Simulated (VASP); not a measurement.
Here is a VASP 6.6.1 calculation.

The input POSCAR:

```
Ga15N15F
1.0
    6.4372426918      0.0000000000      0.0000000000
   -3.2186213459      5.5748157015      0.0000000000
    0.0000000000      0.0000000000     10.4870679887
Ga F N
15 1 15
Direct
    0.3410043142      0.1691273330      0.2340932624
    0.1335078328      0.3451118245      0.5046336689
    0.3463522689      0.1725101047      0.7454782177
    0.1668426546      0.3355001201      0.9989632889
    0.3394479289      0.6682542898      0.2508396823
    0.1400203726      0.7974691106      0.5047245179
    0.3403331991      0.6688054128      0.7492189470
    0.1670338388      0.8352696783      0.9985535509
    0.8355087290      0.1655745789      0.2558421344
    0.8300824380      0.1685787470      0.7479199627
    0.6706303639      0.3377945498      0.9956035519
    0.8361690709      0.6679407999      0.2561570193
    0.6766596248      0.8397606167      0.4997802251
    0.8307153159      0.6592756159      0.7475436474
    0.6694066051      0.8367910356      1.0010374206
    0.3270892329      0.1650662165      0.4278876180
    0.1709395329      0.3357236566      0.1889832006
    0.3328848104      0.1684756512      0.9404633538
    0.1689844484      0.3335133010      0.6885998874
    0.3381268716      0.6694009819      0.4394328618
    0.1708379281      0.8329900141      0.1886303353
    0.3353277162      0.6690142216      0.9383596215
    0.1702025887      0.8350797925      0.6897270642
    0.8336395291      0.1604455536      0.4357045446
    0.6743570352      0.3370757217      0.1872538932
    0.8364855454      0.1676321925      0.9403721998
    0.6712489523      0.3345591185      0.6996641909
    0.8424909610      0.6866883688      0.4348989449
    0.6687148602      0.8337605233      0.1879194077
    0.8365949474      0.6726959353      0.9403124810
    0.6710445366      0.8347419772      0.6898717736
```

INCAR.step1

```
PREC = Accurate
ENCUT = 520
ISMEAR = -1
SIGMA = 0.01
LREAL = Auto
LASPH = True
NELM = 80
NBANDS = 160
NELECT = 278.0
GGA = PE
ALGO = Normal
EDIFF = 1E-4
LWAVE = True
LCHARG = False
```

File INCAR.step2:

```
PREC = Accurate
ENCUT = 520
EDIFF = 1E-6
ISMEAR = -1
SIGMA = 0.01
LREAL = Auto
LASPH = True
NELM = 80
ALGO = Normal
ISIF = 2
LWAVE = False
LCHARG = False
METAGGA = R2SCAN
LMIXTAU = True
NBANDS = 160
NELECT = 278.0
ISTART = 1
```

Contents of KPOINTS:

```
Automatic mesh
0
Gamma
  1 1 1
  0.25 0.25 0.25
```

Potentials or basis: VASP PAW PBE potentials, release 64 (Ga_d, F, N).

The run is started by

```sh
$ cat potpaw_PBE.64/Ga_d/POTCAR potpaw_PBE.64/F/POTCAR potpaw_PBE.64/N/POTCAR > POTCAR
$ cp INCAR.step1 INCAR
$ mpirun -np 1 vasp_std > vasp.out
$ cp INCAR.step2 INCAR
$ mpirun -np 1 vasp_std > vasp.out
```

Q: Estimate the largest force.

A: 0.352 eV/Å.

Forces in eV/Å, atoms in the order of the input:
```
Ga  -0.011  0.016  0.054
Ga  -0.013 -0.015  0.006
Ga  -0.014  0.071 -0.019
Ga   0.058 -0.039  0.000
Ga  -0.058  0.047  0.014
Ga   0.022 -0.075  0.029
Ga  -0.027  0.035  0.021
Ga   0.055 -0.022 -0.002
Ga  -0.086  0.051  0.072
Ga  -0.067  0.037 -0.004
Ga   0.053 -0.050 -0.007
Ga  -0.054  0.030 -0.003
Ga   0.043  0.022  0.004
Ga  -0.086  0.002 -0.028
Ga   0.055 -0.030  0.016
F   -0.174 -0.106 -0.085
N    0.005  0.003  0.002
N    0.008 -0.023 -0.017
N    0.011  0.027 -0.002
N   -0.084  0.005 -0.015
N    0.041  0.052 -0.014
N   -0.013  0.000  0.000
N    0.023 -0.030 -0.142
N    0.332 -0.023 -0.115
N   -0.050 -0.057 -0.035
N    0.006  0.011  0.036
N   -0.045  0.001  0.220
N    0.051  0.112 -0.028
N    0.000 -0.013 -0.012
N    0.024 -0.014 -0.015
N   -0.004 -0.026  0.069
```

Caveat: the k points lie up to 0.56 Å⁻¹ apart; the cell carries a net charge on a neutralising background, which shifts energy and pressure; the PAW data sets were made with another functional, which shifts forces and pressure a little.

Run time: the r2SCAN single point behind this (31 atoms in its input) took 19 min on one MPI rank of Intel Xeon 6975P-C (Granite Rapids). The host was shared with other jobs, which can slow a run.
